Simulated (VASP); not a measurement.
# NaGa3 (P1) in VASP: further runs

NaGa3 is run at these levels: LDA; tasks: single point.

Program: VASP 6.6.1. These are calculated values, not measurements. Logs are shortened: lines on timing, memory, paths and dates and some standing lists are left out, and cuts for length are marked.

### 1 The cell of the first run

The typed cell holds 4 atoms: a = 4.239 Å, b = 4.262 Å, c = 4.293 Å, α = 91.70°, β = 89.37°, γ = 89.98°.

### 2 Single point, LDA

INCAR reads:

```
SYSTEM = NaGa3
ALGO     = Normal         ! electronic algorithm
EDIFF    = 1E-6           ! SCF threshold, eV
ENCUT    = 520            ! plane-wave cutoff, eV
ISIF     = 2              ! what is computed and relaxed
ISMEAR   = 1              ! smearing method
LASPH    = .True.         ! aspherical terms in the spheres
LCHARG   = .False.        ! write CHGCAR
LREAL    = .False.        ! projectors in reciprocal space
LWAVE    = .False.        ! write WAVECAR
NBANDS   = 31             ! bands
NELM     = 80             ! most SCF steps
PREC     = Accurate       ! precision mode
SIGMA    = 0.1            ! smearing width, eV
```

KPOINTS reads:

```
k-points
0
Gamma
  4 4 4
  0 0 0
```

POSCAR reads:

```
NaGa3
1.0
    4.2385321404      0.0008984975      0.0234208347
    0.0008984975      4.2612142105     -0.0635237728
    0.0234208347     -0.0635237728      4.2923221903
Na Ga
1 3
Direct
    0.0016500000      0.0021600000      0.9996700000
    0.9969000000      0.5002300000      0.5100200000
    0.5013800000      0.0047400000      0.5068800000
    0.4916200000      0.4950400000      0.9987700000
```

Potentials or basis: VASP PAW LDA potentials, release 64 (Na_pv, Ga_d).

The run is started by

```console
cat potpaw_LDA.64/Na_pv/POTCAR potpaw_LDA.64/Ga_d/POTCAR > POTCAR
mpirun -np 1 vasp_std > vasp.out
```

OUTCAR:

```text
SYSTEM = NaGa3
   EDIFF = 1E-6
   ENCUT = 520
   ISIF = 2
   ISMEAR = 1
   LASPH = .True.
   LREAL = .False.
   NELM = 80
   PREC = Accurate

 ion  position               nearest neighbor table
   1  0.002  0.002  1.000-
   2  0.997  0.500  0.510-
   3  0.501  0.005  0.507-
   4  0.492  0.495  0.999-

  LATTYP: Found a triclinic cell.
 ALAT       =     5.9585176425
 B/A-ratio  =     0.7152261725
 C/A-ratio  =     0.7113509093
 COS(alpha) =     0.0003404210
 COS(beta)  =     0.0081522757
 COS(gamma) =     0.6938295456

  Lattice vectors:

 A1 = (  -0.0243193322,  -4.1976904377,  -4.2287984175)
 A2 = (  -0.0008984975,  -4.2612142105,   0.0635237728)
 A3 = (  -4.2385321404,  -0.0008984975,  -0.0234208347)

Analysis of symmetry for initial positions (statically):
=====================================================================
 Subroutine PRICEL returns:
 Original cell was already a primitive cell.

 Routine SETGRP: Setting up the symmetry group for a
 triclinic supercell.

 Subroutine GETGRP returns: Found  1 space group operations
 (whereof  1 operations were pure point group operations)
 out of a pool of  2 trial point group operations.

The static configuration has the point symmetry C_1 .

Analysis of symmetry for dynamics (positions and initial velocities):
=====================================================================
 Subroutine PRICEL returns:
 Original cell was already a primitive cell.

 Routine SETGRP: Setting up the symmetry group for a
 triclinic supercell.

 Subroutine GETGRP returns: Found  1 space group operations
 (whereof  1 operations were pure point group operations)
 out of a pool of  2 trial point group operations.

The dynamic configuration has the point symmetry C_1 .

 Subroutine INISYM returns: Found  1 space group operations
 (whereof  1 operations are pure point group operations),
 and found     1 'primitive' translations

----------------------------------------------------------------------------------------

                                     Primitive cell

  volume of cell :      77.5054

  direct lattice vectors                    reciprocal lattice vectors
     4.238532140  0.000898498  0.023420835     0.235937868 -0.000068955 -0.001288403
     0.000898498  4.261214211 -0.063523773    -0.000068955  0.234726701  0.003474189
     0.023420835 -0.063523773  4.292322190    -0.001288403  0.003474189  0.233032569

  length of vectors
     4.238596943  4.261687767  4.292856111     0.235941396  0.234752421  0.233062027

  position of ions in fractional coordinates (direct lattice)
     0.001650000  0.002160000  0.999670000
     0.996900000  0.500230000  0.510020000
     0.501380000  0.004740000  0.506880000
     0.491620000  0.495040000  0.998770000

  ion indices of the primitive-cell ions
   primitive index   ion index
                 1           1
                 2           2
                 3           3
                 4           4

----------------------------------------------------------------------------------------

 KPOINTS: k-points

Automatic generation of k-mesh.
 Grid dimensions read from file:
 generate k-points for:    4    4    4

 Generating k-lattice:

  Cartesian coordinates                     Fractional coordinates (reciprocal lattice)
     0.058984467 -0.000017239 -0.000322101     0.250000000  0.000000000  0.000000000
    -0.000017239  0.058681675  0.000868547     0.000000000  0.250000000 -0.000000000
    -0.000322101  0.000868547  0.058258142     0.000000000  0.000000000  0.250000000

  Length of vectors
     0.058985349  0.058688105  0.058265507

  Shift w.r.t. Gamma in fractional coordinates (k-lattice)
     0.000000000  0.000000000  0.000000000

 Subroutine IBZKPT returns following result:
 ===========================================

 Found     36 irreducible k-points:

 Following reciprocal coordinates:
            Coordinates               Weight
  0.000000  0.000000  0.000000      1.000000
  0.250000 -0.000000  0.000000      2.000000
  0.500000 -0.000000  0.000000      1.000000
  0.000000  0.250000 -0.000000      2.000000
  0.250000  0.250000 -0.000000      2.000000
  0.500000  0.250000 -0.000000      2.000000
[... 16 lines left out ...]
 -0.000000 -0.250000  0.250000      2.000000
  0.250000 -0.250000  0.250000      2.000000
 [... further k-points ...]
   k-points           NKPTS =     36   k-points in BZ     NKDIM =     36   number of bands    NBANDS=     31
   number of dos      NEDOS =    301   number of ions     NIONS =      4
   total plane-waves  NPLWV =  32768
   dimension x,y,z NGX =    32 NGY =   32 NGZ =   32
   dimension x,y,z NGXF=    64 NGYF=   64 NGZF=   64
   ions per type =               1   3
   NGX,Y,Z   is equivalent  to a cutoff of  12.55, 12.48, 12.39 a.u.
   NGXF,Y,Z  is equivalent  to a cutoff of  25.10, 24.97, 24.78 a.u.
 SYSTEM =  NaGa3
   PREC   = accura    normal or accurate (medium, high low for compatibility)
   ISTART =      0    job   : 0-new  1-cont  2-samecut
   ICHARG =      2    charge: 1-file 2-atom 10-const
   ISPIN  =      1    spin polarized calculation?
   LNONCOLLINEAR =      F non collinear calculations
   LSORBIT =      F    spin-orbit coupling
   LASPH  =      T    aspherical Exc in radial PAW
   ENCUT  =  520.0 eV  38.22 Ry    6.18 a.u.   7.88  7.92  7.98*2*pi/ulx,y,z
   NELM   =     80;   NELMIN=  2; NELMDL= -5     # of ELM steps
   EDIFF  = 0.1E-05   stopping-criterion for ELM
   LREAL  =      F    real-space projection
   EDIFFG = 0.1E-04   stopping-criterion for IOM
   NSW    =      0    number of steps for IOM
   IBRION =     -1    ionic relax: 0-MD 1-quasi-New 2-CG
   NFREE  =      0    steps in history (QN), initial steepest desc. (CG)
   ISIF   =      2    stress and relaxation
   ISYM   =      2    0-nonsym 1-usesym 2-fastsym
   POTIM  = 0.5000    time-step for ionic-motion
   TEBEG  =    0.0;   TEEND  =   0.0 temperature during run
   PSTRESS=    0.0 pullay stress
   NELECT =      46.0000    total number of electrons
   NUPDOWN=      -1.0000    fix difference up-down
   EMIN   =  10.00;   EMAX   =-10.00  energy-range for DOS
   EFERMI =   0.00;   METHOD = LEGACY
   ISMEAR =     1;   SIGMA  =   0.10  broadening in eV -4-tet -1-fermi 0-gaus
   EFERMI_NEDOS =   21; number of points for ismear=-14 and -15
   IALGO  =     38    algorithm
   IMIX   =      4    mixing-type and parameters
     AMIX     =   0.40;   BMIX     =  1.00
     AMIX_MAG =   1.60;   BMIX_MAG =  1.00
  volume/ion in A,a.u.               =      19.38       130.76
  Fermi-wavevector in a.u.,A,eV,Ry     =   1.375783  2.599853 25.752832  1.892780
  Thomas-Fermi vector in A             =   2.501088
   LORBIT       =      0    0 simple, 1 ext, 2 COOP (PROOUT), +10 PAW based schemes
   GGA     = CA    functional components
   LHFCALC =     F    Hartree Fock is set to
   AEXX    =    0.0000 exact exchange contribution
   IVDW    =     0    specifies the selected vdW correction
   LEPSILON=     F    determine dielectric tensor
   LRPA    =     F    only Hartree local field effects (RPA)
 non-spin polarized calculation
 Methfessel and Paxton  Order N= 1 SIGMA  =   0.10
  energy-cutoff  :      520.00
  volume of cell :       77.51
 maximum number of plane-waves:      2102
   NGX = 15   NGY = 15   NGZ = 15

 number of electron      45.9999989 magnetization

 Free energy of the ion-electron system (eV)
  ---------------------------------------------------
  ext. energy  EPLUGINS =         0.00000000
  ---------------------------------------------------
  free energy    TOTEN  =       -12.21774430 eV

  energy without entropy =      -12.21836811  energy(sigma->0) =      -12.21795224

 E-fermi :   4.1026     XC(G=0): -10.6177

 val. band max:        4.0888131465   @ k =   0.0000   0.0000   0.5000
 cond. band min:       4.1607861226   @ k =   0.0000   0.0000   0.5000
 fundamental gap:      0.0719729761
 Fermi energy:         4.1025725940

 k-point     1 :       0.0000    0.0000    0.0000
  band No.  band energies     occupation
      1     -19.7158      2.00000
      2     -19.7140      2.00000
      3     -19.7110      2.00000
      4     -10.8311      2.00000
      5     -10.8269      2.00000
      6     -10.8246      2.00000
[... 23 lines left out ...]
     30      11.6402      0.00000
     31      11.8783      0.00000

 k-point     2 :       0.2500   -0.0000    0.0000
  band No.  band energies     occupation
      1     -19.7189      2.00000
      2     -19.7155      2.00000
      3     -19.7110      2.00000
      4     -10.8151      2.00000
      5     -10.7924      2.00000
      6     -10.7887      2.00000
[... 23 lines left out ...]
     30      10.5830      0.00000
     31      11.4150      0.00000

 k-point     3 :       0.5000   -0.0000    0.0000
  band No.  band energies     occupation
      1     -19.7237      2.00000
      2     -19.7154      2.00000
      3     -19.7109      2.00000
      4     -10.8054      2.00000
      5     -10.7482      2.00000
      6     -10.7137      2.00000
[... 23 lines left out ...]
     30      11.7384      0.00000
     31      13.6162      0.00000

 k-point     4 :       0.0000    0.2500   -0.0000
  band No.  band energies     occupation
      1     -19.7192      2.00000
      2     -19.7141      2.00000
      3     -19.7119      2.00000
      4     -10.8176      2.00000
      5     -10.7935      2.00000
      6     -10.7875      2.00000
[... 23 lines left out ...]
     30      10.8934      0.00000
     31      11.2063      0.00000

 k-point     5 :       0.2500    0.2500   -0.0000
  band No.  band energies     occupation
      1     -19.7188      2.00000
      2     -19.7183      2.00000
      3     -19.7120      2.00000
      4     -10.7909      2.00000
      5     -10.7844      2.00000
      6     -10.7637      2.00000
[... 23 lines left out ...]
     30      10.3849      0.00000
     31      11.7665      0.00000
[... 542 lines left out ...]
     30      13.5236      0.00000
     31      13.6614      0.00000

 k-point    22 :      -0.2500    0.5000    0.2500
  band No.  band energies     occupation
      1     -19.7221      2.00000
      2     -19.7179      2.00000
      3     -19.7149      2.00000
      4     -10.7706      2.00000
      5     -10.7393      2.00000
      6     -10.7338      2.00000
[... 23 lines left out ...]
     30      10.9425      0.00000
     31      12.1228      0.00000

 k-point    23 :      -0.0000   -0.2500    0.2500
  band No.  band energies     occupation
      1     -19.7194      2.00000
      2     -19.7159      2.00000
      3     -19.7133      2.00000
      4     -10.7935      2.00000
      5     -10.7875      2.00000
      6     -10.7672      2.00000
[... 23 lines left out ...]
     30      10.1669      0.00000
     31      11.9842      0.00000

 k-point    24 :       0.2500   -0.2500    0.2500
  band No.  band energies     occupation
      1     -19.7190      2.00000
      2     -19.7177      2.00000
      3     -19.7150      2.00000
      4     -10.7982      2.00000
      5     -10.7667      2.00000
      6     -10.7633      2.00000
[... 23 lines left out ...]
     30      11.2029      0.00000
     31      12.3359      0.00000

 [... further k-points ...]
[... 5 lines left out ...]
  --------------------------------------------------------------------------------------
  -------------------------------------------------------------------------------------
  Total       -1.3823307     -1.0260956     -0.9933444     -0.0015795      0.4448668     -0.1765453
  in kB      -28.5752690    -21.2112465    -20.5342200     -0.0326518      9.1961992     -3.6495095
  external PRESSURE =     -23.4402452 kB  Pullay stress =       0.0000000 kB

 VOLUME and BASIS-vectors are now :
 -----------------------------------------------------------------------------
  energy-cutoff  :      520.00
  volume of cell :       77.51
      direct lattice vectors                 reciprocal lattice vectors
     4.238532140  0.000898498  0.023420835     0.235937868 -0.000068955 -0.001288403
     0.000898498  4.261214211 -0.063523773    -0.000068955  0.234726701  0.003474189
     0.023420835 -0.063523773  4.292322190    -0.001288403  0.003474189  0.233032569

 POSITION                                       TOTAL-FORCE (eV/Angst)
 -----------------------------------------------------------------------------------
      0.03041     -0.05430      4.29081        -0.070311     -0.059481      0.125682
      4.23779      2.10008      2.18074        -0.007114      0.027643     -0.128517
      2.13699     -0.01155      2.18713        -0.015527     -0.068461     -0.096756
      2.10758      2.04647      4.26711         0.092952      0.100299      0.099591
 -----------------------------------------------------------------------------------
    total drift:                                0.000144      0.000635      0.000998

  FREE ENERGIE OF THE ION-ELECTRON SYSTEM (eV)
  ---------------------------------------------------
  free  energy   TOTEN  =       -12.2177442970 eV

  energy  without entropy=      -12.2183681125  energy(sigma->0) =      -12.21795224
```

Run time: 47 s. Hardware: 1 thread of Intel Xeon Platinum 8259CL at 2.50GHz (Skylake/Cascade Lake), shared host; peak memory 0.19 GiB.

What came out:

- Free energy: -12.2177 eV
- Pressure: -2.3 GPa
- Largest force: 0.169 eV/Å
- Band gap on the k mesh: zero (bands 23 and 24 overlap by 4.29 eV)

Forces on the atoms (eV/Å):
```
Na  -0.070 -0.059  0.126
Ga  -0.007  0.028 -0.129
Ga  -0.016 -0.068 -0.097
Ga   0.093  0.100  0.100
```

Stress tensor (GPa, compression positive):
```
-2.86  0.00 -0.36
 0.00 -2.12  0.92
-0.36  0.92 -2.05
```

Levels at points of the mesh, in eV from the Fermi level:
```tsv
k point	band 21	band 22	band 23	band 24	band 25	band 26
(0.00, 0.00, 0.00)	-2.24	-1.45	-1.31	-1.27	3.24	4.80
(0.50, 0.00, 0.00)	-1.56	-0.09	0.15	1.61	1.77	1.81
(0.00, 0.50, 0.00)	-1.55	-0.07	0.11	1.65	1.76	1.87
(0.50, 0.50, 0.00)	-5.87	-3.04	1.73	2.07	2.26	2.40
(0.00, 0.00, 0.50)	-1.50	-0.01	0.06	1.67	1.81	1.91
(0.50, 0.00, 0.50)	-5.85	-3.03	1.84	2.14	2.29	2.46
(0.00, 0.50, 0.50)	-5.77	-3.03	2.01	2.11	2.36	2.48
(0.50, 0.50, 0.50)	-4.66	-3.63	-2.41	-2.29	-2.21	2.54
```

Caveat: the k points lie up to 0.37 Å⁻¹ apart, too coarse for converged energies and pressures of a metal.

### 3 Single point, LDA

This run uses another cell than the first one, of 19.47 Å³/atom.

INCAR reads:

```
SYSTEM = NaGa3
PREC = Accurate ; ENCUT = 520
EDIFF = 1E-7 ; ISMEAR = 1
SIGMA = 0.1 ; LREAL = .FALSE.
LASPH = .TRUE. ; NELM = 80
ALGO = Normal ; ISIF = 2
LWAVE = .FALSE. ; LCHARG = .FALSE.
NBANDS = 31
```

KPOINTS reads:

```
Automatic mesh
0
G
  4 4 4
  0 0 0
```

POSCAR reads:

```
NaGa3
1.0
    4.2456200000      0.0009000000      0.0234600000
    0.0009000000      4.2683400000     -0.0636300000
    0.0234600000     -0.0636300000      4.2995000000
Na Ga
1 3
Direct
    0.0016500000      0.0021600000      0.9996700000
    0.9969000000      0.5002300000      0.5100200000
    0.5013800000      0.0047400000      0.5068800000
    0.4916200000      0.4950400000      0.9987700000
```

Potentials or basis: VASP PAW LDA potentials, release 64 (Na_pv, Ga_d).

The run is started by

```console
cat potpaw_LDA.64/Na_pv/POTCAR potpaw_LDA.64/Ga_d/POTCAR > POTCAR
mpirun -np 1 vasp_std > vasp.out
```

It took 50 s on 1 thread of Intel Xeon Platinum 8259CL at 2.50GHz (Skylake/Cascade Lake), shared host; peak memory 0.19 GiB.

It converged, with:

- Free energy: -12.2118 eV
- Pressure: -2.5 GPa
- Largest force: 0.167 eV/Å
- Band gap on the k mesh: zero (bands 23 and 24 overlap by 4.27 eV)

Forces on the atoms (eV/Å):
```
Na  -0.069 -0.059  0.124
Ga  -0.007  0.027 -0.127
Ga  -0.016 -0.067 -0.096
Ga   0.092  0.099  0.098
```

Stress tensor (GPa, compression positive):
```
-2.97 -0.01 -0.37
-0.01 -2.33  0.95
-0.37  0.95 -2.28
```

Levels at points of the mesh, in eV from the Fermi level:
```
           k point  band 21  band 22  band 23  band 24  band 25  band 26
(0.00, 0.00, 0.00)    -2.25    -1.44    -1.30    -1.26     3.24     4.78
(0.50, 0.00, 0.00)    -1.58    -0.09     0.16     1.61     1.77     1.81
(0.00, 0.50, 0.00)    -1.57    -0.06     0.12     1.66     1.76     1.87
(0.50, 0.50, 0.00)    -5.85    -3.02     1.72     2.07     2.25     2.40
(0.00, 0.00, 0.50)    -1.52    -0.01     0.06     1.67     1.81     1.91
(0.50, 0.00, 0.50)    -5.84    -3.01     1.83     2.14     2.28     2.46
(0.00, 0.50, 0.50)    -5.76    -3.02     2.00     2.11     2.36     2.48
(0.50, 0.50, 0.50)    -4.66    -3.60    -2.40    -2.27    -2.20     2.54
```

Caveat: the k points lie up to 0.37 Å⁻¹ apart, too coarse for converged energies and pressures of a metal.

### 4 Single point, LDA

This run uses another cell than the first one, of 19.47 Å³/atom.

INCAR reads:

```
ALGO = Normal
EDIFF = 1E-6
ENCUT = 520
GGA = CA
ISIF = 2
ISMEAR = 1
LASPH = True
LCHARG = False
LREAL = False
LWAVE = False
NBANDS = 31
NELM = 60
PREC = Accurate
SIGMA = 0.1
```

KPOINTS reads:

```
k-points
0
Gamma
  4 4 4
```

POSCAR, as its differences from that of step 3:

```diff
@@ -8,3 +8,3 @@
 Direct
-    0.0016500000      0.0021600000      0.9996700000
+    0.0016448550      0.0021738736      1.0006005741
     0.9969000000      0.5002300000      0.5100200000
```

The run is started by

```console
cat potpaw_LDA.64/Na_pv/POTCAR potpaw_LDA.64/Ga_d/POTCAR > POTCAR
mpirun -np 1 vasp_std > vasp.out
```

It took 46 s on 1 thread of Intel Xeon Platinum 8259CL at 2.50GHz (Skylake/Cascade Lake), shared host; peak memory 0.19 GiB.

Results (log left out):

* Free energy: -12.2123 eV
* Pressure: -2.5 GPa
* Largest force: 0.166 eV/Å
* Band gap on the k mesh: zero (bands 23 and 24 overlap by 4.27 eV)

Forces on the atoms (eV/Å):
```
Na  -0.069 -0.060  0.112
Ga  -0.007  0.028 -0.120
Ga  -0.016 -0.067 -0.089
Ga   0.092  0.099  0.097
```

Stress tensor (GPa, compression positive):
```
-2.97 -0.01 -0.37
-0.01 -2.33  0.95
-0.37  0.95 -2.28
```

Levels at points of the mesh, in eV from the Fermi level:
```csv
k point,band 19,band 20,band 21,band 22,band 23,band 24,band 25,band 26,band 27,band 28
"(0.00, 0.00, 0.00)",-9.72,-2.39,-2.25,-1.44,-1.30,-1.26,3.24,4.78,5.08,5.31
"(0.50, 0.00, 0.00)",-8.16,-6.98,-1.58,-0.09,0.16,1.61,1.77,1.81,2.77,2.98
"(0.00, 0.50, 0.00)",-8.19,-6.99,-1.57,-0.06,0.12,1.66,1.76,1.87,2.80,3.02
"(0.50, 0.50, 0.00)",-6.46,-5.88,-5.85,-3.02,1.72,2.07,2.25,2.40,3.10,3.16
"(0.00, 0.00, 0.50)",-8.23,-7.00,-1.52,-0.01,0.06,1.67,1.81,1.91,2.83,3.04
"(0.50, 0.00, 0.50)",-6.49,-5.95,-5.84,-3.01,1.83,2.14,2.28,2.46,3.16,3.26
"(0.00, 0.50, 0.50)",-6.53,-6.05,-5.76,-3.02,2.00,2.11,2.36,2.48,3.18,3.35
"(0.50, 0.50, 0.50)",-5.05,-4.85,-4.66,-3.60,-2.40,-2.27,-2.20,2.54,9.27,9.62
```

Caveat: the k points lie up to 0.37 Å⁻¹ apart, too coarse for converged energies and pressures of a metal.

[end of part 1 of 2]

The gap in the log of VASP goes by the Fermi energy; the results here count the filled bands.